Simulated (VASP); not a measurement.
# Ni (P6_3/mmc) in VASP: notebook

Runs on Ni. Level: revPBE. Tasks: single point.

Everything below comes from runs of VASP 6.6.1. Logs are shortened: lines on timing, memory, paths and dates and some standing lists are left out, and cuts for length are marked.

## 1. The cell of the first run

It takes space group P6_3/mmc (No. 194, hexagonal). Conventional cell: a = 2.466 Å, b = 2.466 Å, c = 4.054 Å, α = 90.00°, β = 90.00°, γ = 120.00°. Ni (site symmetry -6m2) has 12 Ni at 2.47 to 2.48 Å within 3.3 Å.

## 2. Single point, revPBE (volume scaled by 0.96)

INCAR

```
ALGO = Normal
EDIFF = 1E-6
ENCUT = 520
GGA = RE
ISIF = 2
ISMEAR = -1
LASPH = T
LCHARG = F
LREAL = F
LWAVE = F
NBANDS = 17
NELM = 60
PREC = Accurate
SIGMA = 0.1
```

KPOINTS

```
k-points
0
Gamma
  16 16 9
```

POSCAR

```
Ni
1.0
    2.4660260216      0.0000000000      0.0000000000
   -1.2330130108      2.1356411811      0.0000000000
    0.0000000000      0.0000000000      4.0540295827
Ni
2
Direct
    0.3333333333      0.6666666667      0.2500000000
    0.6666666667      0.3333333333      0.7500000000
```

Potentials or basis: VASP PAW PBE potentials, release 64 (Ni).

Command:

```console
cat potpaw_PBE.64/Ni/POTCAR > POTCAR
mpirun -np 1 vasp_std > vasp.out
```

OUTCAR:

```text
EDIFF = 1E-6
   ENCUT = 520
   GGA = RE
   ISIF = 2
   ISMEAR = -1
   LASPH = T
   LREAL = F
   NELM = 60
   PREC = Accurate

 ion  position               nearest neighbor table
   1  0.333  0.667  0.250-   2 2.48   2 2.48   2 2.48   2 2.48   2 2.48   2 2.48
   2  0.667  0.333  0.750-   1 2.48   1 2.48   1 2.48   1 2.48   1 2.48   1 2.48

  LATTYP: Found a hexagonal cell.
 ALAT       =     2.4660260216
 C/A-ratio  =     1.6439524754

  Lattice vectors:

 A1 = (   2.4660260216,   0.0000000000,   0.0000000000)
 A2 = (  -1.2330130108,   2.1356411811,   0.0000000000)
 A3 = (   0.0000000000,   0.0000000000,   4.0540295827)

Analysis of symmetry for initial positions (statically):
=====================================================================
 Subroutine PRICEL returns:
 Original cell was already a primitive cell.

 Routine SETGRP: Setting up the symmetry group for a
 hexagonal supercell.

 Subroutine GETGRP returns: Found 24 space group operations
 (whereof 12 operations were pure point group operations)
 out of a pool of 24 trial point group operations.

The static configuration has the point symmetry D_3d.
 The point group associated with its full space group is D_6h.

Analysis of symmetry for dynamics (positions and initial velocities):
=====================================================================
 Subroutine PRICEL returns:
 Original cell was already a primitive cell.

 Routine SETGRP: Setting up the symmetry group for a
 hexagonal supercell.

 Subroutine GETGRP returns: Found 24 space group operations
 (whereof 12 operations were pure point group operations)
 out of a pool of 24 trial point group operations.

The dynamic configuration has the point symmetry D_3d.
 The point group associated with its full space group is D_6h.

 Subroutine INISYM returns: Found 24 space group operations
 (whereof 12 operations are pure point group operations),
 and found     1 'primitive' translations

----------------------------------------------------------------------------------------

                                     Primitive cell

  volume of cell :      21.3507

  direct lattice vectors                    reciprocal lattice vectors
     2.466026022  0.000000000  0.000000000     0.405510725  0.234121726  0.000000000
    -1.233013011  2.135641181  0.000000000     0.000000000  0.468243453  0.000000000
     0.000000000  0.000000000  4.054029583     0.000000000  0.000000000  0.246668156

  length of vectors
     2.466026022  2.466026022  4.054029583     0.468243453  0.468243453  0.246668156

  position of ions in fractional coordinates (direct lattice)
     0.333333333  0.666666667  0.250000000
     0.666666667  0.333333333  0.750000000

  ion indices of the primitive-cell ions
   primitive index   ion index
                 1           1
                 2           2

----------------------------------------------------------------------------------------

 KPOINTS: k-points

Automatic generation of k-mesh.
 Grid dimensions read from file:
 generate k-points for:   16   16    9

 Generating k-lattice:

  Cartesian coordinates                     Fractional coordinates (reciprocal lattice)
     0.025344420  0.014632608  0.000000000     0.062500000 -0.000000000  0.000000000
     0.000000000  0.029265216  0.000000000     0.000000000  0.062500000  0.000000000
     0.000000000  0.000000000  0.027407573     0.000000000  0.000000000  0.111111111

  Length of vectors
     0.029265216  0.029265216  0.027407573

  Shift w.r.t. Gamma in fractional coordinates (k-lattice)
     0.000000000  0.000000000  0.000000000

 Subroutine IBZKPT returns following result:
 ===========================================

 Found    150 irreducible k-points:

 Following reciprocal coordinates:
            Coordinates               Weight
  0.000000  0.000000  0.000000      1.000000
  0.062500  0.000000  0.000000      6.000000
  0.125000  0.000000  0.000000      6.000000
  0.187500  0.000000  0.000000      6.000000
  0.250000  0.000000  0.000000      6.000000
  0.312500 -0.000000  0.000000      6.000000
[... 16 lines left out ...]
  0.187500  0.187500  0.000000      6.000000
  0.250000  0.187500  0.000000     12.000000
 [... further k-points ...]
   k-points           NKPTS =    150   k-points in BZ     NKDIM =    150   number of bands    NBANDS=     17
   number of dos      NEDOS =    301   number of ions     NIONS =      2
   total plane-waves  NPLWV =   9720
   dimension x,y,z NGX =    18 NGY =   18 NGZ =   30
   dimension x,y,z NGXF=    36 NGYF=   36 NGZF=   60
   ions per type =               2
   NGX,Y,Z   is equivalent  to a cutoff of  12.13, 12.13, 12.30 a.u.
   NGXF,Y,Z  is equivalent  to a cutoff of  24.27, 24.27, 24.60 a.u.
 SYSTEM =  unknown system
   PREC   = accura    normal or accurate (medium, high low for compatibility)
   ISTART =      0    job   : 0-new  1-cont  2-samecut
   ICHARG =      2    charge: 1-file 2-atom 10-const
   ISPIN  =      1    spin polarized calculation?
   LNONCOLLINEAR =      F non collinear calculations
   LSORBIT =      F    spin-orbit coupling
   LASPH  =      T    aspherical Exc in radial PAW
   ENCUT  =  520.0 eV  38.22 Ry    6.18 a.u.   4.59  4.59  7.54*2*pi/ulx,y,z
   NELM   =     60;   NELMIN=  2; NELMDL= -5     # of ELM steps
   EDIFF  = 0.1E-05   stopping-criterion for ELM
   LREAL  =      F    real-space projection
   EDIFFG = 0.1E-04   stopping-criterion for IOM
   NSW    =      0    number of steps for IOM
   IBRION =     -1    ionic relax: 0-MD 1-quasi-New 2-CG
   NFREE  =      0    steps in history (QN), initial steepest desc. (CG)
   ISIF   =      2    stress and relaxation
   ISYM   =      2    0-nonsym 1-usesym 2-fastsym
   POTIM  = 0.5000    time-step for ionic-motion
   TEBEG  =    0.0;   TEEND  =   0.0 temperature during run
   PSTRESS=    0.0 pullay stress
   NELECT =      20.0000    total number of electrons
   NUPDOWN=      -1.0000    fix difference up-down
   EMIN   =  10.00;   EMAX   =-10.00  energy-range for DOS
   EFERMI =   0.00;   METHOD = LEGACY
   ISMEAR =    -1;   SIGMA  =   0.10  broadening in eV -4-tet -1-fermi 0-gaus
   EFERMI_NEDOS =   21; number of points for ismear=-14 and -15
   IALGO  =     38    algorithm
   IMIX   =      4    mixing-type and parameters
     AMIX     =   0.40;   BMIX     =  1.00
     AMIX_MAG =   1.60;   BMIX_MAG =  1.00
  volume/ion in A,a.u.               =      10.68        72.04
  Fermi-wavevector in a.u.,A,eV,Ry     =   1.601821  3.027002 34.910227  2.565829
  Thomas-Fermi vector in A             =   2.698739
   LORBIT       =      0    0 simple, 1 ext, 2 COOP (PROOUT), +10 PAW based schemes
   GGA     = RE    functional components
   LHFCALC =     F    Hartree Fock is set to
   AEXX    =    0.0000 exact exchange contribution
   IVDW    =     0    specifies the selected vdW correction
   LEPSILON=     F    determine dielectric tensor
   LRPA    =     F    only Hartree local field effects (RPA)
 non-spin polarized calculation
  energy-cutoff  :      520.00
  volume of cell :       21.35
 maximum number of plane-waves:       589
   NGX =  9   NGY =  9   NGZ = 15

 number of electron      19.9999999 magnetization

 Free energy of the ion-electron system (eV)
  ---------------------------------------------------
  ext. energy  EPLUGINS =         0.00000000
  ---------------------------------------------------
  free energy    TOTEN  =       -10.04329749 eV

  energy without entropy =       -9.85499026  energy(sigma->0) =       -9.94914388

 E-fermi :   9.6088     XC(G=0): -13.2753

 val. band max:        9.6078881603   @ k =   0.3750   0.0000   0.0000
 cond. band min:       9.6089370800   @ k =   0.4375   0.0625   0.4444
 fundamental gap:      0.0010489197
 Fermi energy:         9.6087936255

 k-point     1 :       0.0000    0.0000    0.0000
  band No.  band energies     occupation
      1       0.5986      2.00000
      2       5.0495      2.00000
      3       7.6586      2.00000
      4       7.7453      2.00000
      5       7.7453      2.00000
      6       8.0267      2.00000
[... 9 lines left out ...]
     16      34.7138      0.00000
     17      35.5050      0.00000

 k-point     2 :       0.0625    0.0000    0.0000
  band No.  band energies     occupation
      1       0.7372      2.00000
      2       5.1380      2.00000
      3       7.5551      2.00000
      4       7.8069      2.00000
      5       7.8302      2.00000
      6       7.9938      2.00000
[... 9 lines left out ...]
     16      33.1956      0.00000
     17      35.3776      0.00000

 k-point     3 :       0.1250    0.0000    0.0000
  band No.  band energies     occupation
      1       1.1466      2.00000
      2       5.3819      2.00000
      3       7.3762      2.00000
      4       7.7595      2.00000
      5       7.8641      2.00000
      6       7.9856      2.00000
[... 9 lines left out ...]
     16      32.2165      0.00000
     17      35.1133      0.00000

 k-point     4 :       0.1875    0.0000    0.0000
  band No.  band energies     occupation
      1       1.8053      2.00000
      2       5.7052      2.00000
      3       7.1697      2.00000
      4       7.1796      2.00000
      5       7.7448      2.00000
      6       8.1754      2.00000
[... 9 lines left out ...]
     16      31.4405      0.00000
     17      32.5957      0.00000

 k-point     5 :       0.2500    0.0000    0.0000
  band No.  band energies     occupation
      1       2.6681      2.00000
      2       5.9492      2.00000
      3       6.6939      2.00000
      4       7.0526      2.00000
      5       7.6651      2.00000
      6       8.0250      2.00000
[... 9 lines left out ...]
     16      29.9576      0.00000
     17      30.3129      0.00000

 k-point     6 :       0.3125   -0.0000    0.0000
  band No.  band energies     occupation
      1       3.6438      2.00000
      2       5.9650      2.00000
      3       6.3328      2.00000
      4       7.0511      2.00000
      5       7.7255      2.00000
      6       7.8858      2.00000
[... 9 lines left out ...]
     16      27.5045      0.00000
     17      28.4623      0.00000

 k-point     7 :       0.3750    0.0000    0.0000
  band No.  band energies     occupation
      1       4.5549      2.00000
      2       5.8379      2.00000
      3       6.0813      2.00000
      4       7.1502      2.00000
      5       7.7744      2.00000
      6       7.8424      2.00000
[... 9 lines left out ...]
     16      25.7410      0.00000
     17      26.2759      0.00000

 k-point     8 :       0.4375    0.0000    0.0000
  band No.  band energies     occupation
      1       5.1686      2.00000
      2       5.6927      2.00000
      3       5.9335      2.00000
      4       7.3601      2.00000
      5       7.7026      2.00000
      6       7.7607      2.00000
[... 9 lines left out ...]
     16      24.3296      0.00000
     17      25.1143      0.00000
[... 203 lines left out ...]
      1       3.9817      2.00000
      2       6.1640      2.00000
      3       6.3162      2.00000
      4       6.7941      2.00000
      5       7.6401      2.00000
      6       7.7614      2.00000
[... 9 lines left out ...]
     16      27.7956      0.00000
     17      29.2429      0.00000

 k-point    20 :       0.3125    0.1250    0.0000
  band No.  band energies     occupation
      1       4.8644      2.00000
      2       6.0232      2.00000
      3       6.1136      2.00000
      4       6.8924      2.00000
      5       7.5709      2.00000
      6       7.9131      2.00000
[... 9 lines left out ...]
     16      25.5729      0.00000
     17      26.8247      0.00000

 k-point    21 :       0.3750    0.1250    0.0000
  band No.  band energies     occupation
      1       5.4394      2.00000
      2       5.8827      2.00000
      3       5.9942      2.00000
      4       7.0759      2.00000
      5       7.5619      2.00000
      6       7.7665      2.00000
[... 9 lines left out ...]
     16      23.6313      0.00000
     17      24.8299      0.00000

 k-point    22 :       0.4375    0.1250    0.0000
  band No.  band energies     occupation
      1       5.6391      2.00000
      2       5.8017      2.00000
      3       5.9549      2.00000
      4       7.1882      2.00000
      5       7.5847      2.00000
      6       7.6893      2.00000
[... 9 lines left out ...]
     16      22.5742      0.00000
     17      23.9205      0.00000

 k-point    23 :       0.1875    0.1875    0.0000
  band No.  band energies     occupation
      1       3.9042      2.00000
      2       6.3358      2.00000
      3       6.3691      2.00000
      4       6.6131      2.00000
      5       7.5959      2.00000
      6       7.7542      2.00000
[... 9 lines left out ...]
     16      29.1190      0.00000
     17      29.5990      0.00000

 k-point    24 :       0.2500    0.1875    0.0000
  band No.  band energies     occupation
      1       4.8054      2.00000
      2       6.1957      2.00000
      3       6.2909      2.00000
      4       6.5931      2.00000
      5       7.4905      2.00000
      6       7.8870      2.00000
[... 9 lines left out ...]
     16      27.0281      0.00000
     17      28.3787      0.00000

 [... further k-points ...]
[... 5 lines left out ...]
  --------------------------------------------------------------------------------------
  -------------------------------------------------------------------------------------
  Total        1.1395024      1.1395024      1.1288198      0.0000000      0.0000000      0.0000000
  in kB       85.5092282     85.5092282     84.7075959      0.0000000      0.0000000      0.0000000
  external PRESSURE =      85.2420175 kB  Pullay stress =       0.0000000 kB

 VOLUME and BASIS-vectors are now :
 -----------------------------------------------------------------------------
  energy-cutoff  :      520.00
  volume of cell :       21.35
      direct lattice vectors                 reciprocal lattice vectors
     2.466026022  0.000000000  0.000000000     0.405510725  0.234121726  0.000000000
    -1.233013011  2.135641181  0.000000000     0.000000000  0.468243453  0.000000000
     0.000000000  0.000000000  4.054029583     0.000000000  0.000000000  0.246668156

 POSITION                                       TOTAL-FORCE (eV/Angst)
 -----------------------------------------------------------------------------------
     -0.00000      1.42376      1.01351        -0.000000      0.000000      0.000000
      1.23301      0.71188      3.04052         0.000000     -0.000000      0.000000
 -----------------------------------------------------------------------------------
    total drift:                               -0.000000      0.000000     -0.000000

  FREE ENERGIE OF THE ION-ELECTRON SYSTEM (eV)
  ---------------------------------------------------
  free  energy   TOTEN  =       -10.0432974908 eV

  energy  without entropy=       -9.8549902620  energy(sigma->0) =       -9.94914388
```

Wall time 31 s (1 thread of AMD EPYC 9R45 (Zen 5), shared host); peak memory 0.12 GiB.

What came out:

* Free energy: -10.0433 eV
* Pressure: 8.5 GPa
* Band gap on the k mesh: zero (band 10 reaches 9.70 eV, above the bottom of band 11 at 9.20 eV)

Caveat: the cell differs from its parent crystal (volume scaled by 0.96); the PAW data sets were made with another functional, which shifts forces and pressure a little; the run has no spin polarisation. Spin polarisation is off, so any magnetic state and its effect on volume and gap are missing.

## 3. Single point, revPBE

This run uses another cell than the first one, of 11.12 Å³/atom, 1.042 times its volume.

INCAR

```
SYSTEM = Ni
PREC = Accurate
ENCUT = 520
EDIFF = 1E-6
ISMEAR = -1
SIGMA = 0.1
LREAL = .False.
LASPH = .True.
NELM = 100
ALGO = Normal
ISIF = 2
LWAVE = .False.
LCHARG = .False.
GGA = RE
NBANDS = 17
```

KPOINTS

```
regular mesh
0
Gamma
  16 16 9
  0 0 0
```

POSCAR

```
Ni
1.0
    2.4998113983      0.0000000000      0.0000000000
   -1.2499056991      2.1649001756      0.0000000000
    0.0000000000      0.0000000000      4.1095711363
Ni
2
Direct
    0.3333333333      0.6666666667      0.2500000000
    0.6666666667      0.3333333333      0.7500000000
```

Potentials or basis: VASP PAW PBE potentials, release 64 (Ni).

Command:

```console
cat potpaw_PBE.64/Ni/POTCAR > POTCAR
mpirun -np 1 vasp_std > vasp.out
```

It took 32 s on 1 thread of AMD EPYC 9R45 (Zen 5), shared host; peak memory 0.13 GiB.

The run converged. Its results:

```
Free energy            : -10.0664 eV
Pressure               : 0.3 GPa
Band gap on the k mesh : zero (band 10 reaches 9.11 eV, above the bottom of band 11 at 8.64 eV)
```

Stress tensor (GPa, compression positive):
```
0.30 0.00 0.00
0.00 0.30 0.00
0.00 0.00 0.19
```

Levels at points of the mesh, in eV from the Fermi level:
```tsv
k point	band 7	band 8	band 9	band 10	band 11	band 12	band 13	band 14
(0.00, 0.00, 0.00)	-1.49	-1.09	-1.09	-0.21	-0.17	-0.17	5.81	22.51
(0.50, 0.00, 0.00)	-1.47	-0.04	0.00	0.07	1.53	3.33	9.39	9.91
```

Caveat: the PAW data sets were made with another functional, which shifts forces and pressure a little; the run has no spin polarisation.

[end of part 1 of 2]
